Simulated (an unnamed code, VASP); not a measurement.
CuF: VASP beside the unnamed code

```
CELL_PARAMETERS angstrom
3.54340 0.00000 0.00000
-1.77170 3.06867 0.00000
0.00000 0.00000 5.13285
ATOMIC_POSITIONS crystal
Cu 0.33333 0.66667 0.25000
Cu 0.66667 0.33333 0.75000
F 0.66667 0.33333 0.25000
F 0.33333 0.66667 0.75000
```

Alike in both runs: task single point; functional r2SCAN; k mesh 9 × 9 × 4; occupations fermi-dirac, width 0.02 eV; no spin polarisation.

|  | VASP | unnamed code |
| --- | --- | --- |
| version | VASP 6.6.1 | unnamed code |
| potentials or method | VASP PAW PBE potentials, release 64 (Cu_sv_GW, F) | plane waves, PAW |
| plane-wave cutoff (eV) | 900 | 500 |
| valence electrons in the cell | 52 | 52 |

```tsv
	VASP	unnamed code	unnamed code less VASP
pressure (GPa)	-2.5	-2.2	+0.35
traceless stress, the component that is largest in VASP (GPa)	0.98	0.87	-0.109
```

VASP's potentials were made for PBE, not for r2SCAN. With one functional, cell and mesh, what is left measures potentials, basis and numerics.

How long it took:

- unnamed code: 4.1 s of wall time on 2 threads of an Arm Neoverse V2, started by `dft run input.yaml --threads 2 --pin off --max-ram 2764MiB --backend cpu --events-out ev --progress --plain --runs-dir out`.

Each run was timed once on a host shared with other jobs, which can slow it. A run may also have computed things that aren't shown. The unnamed code was a development build.
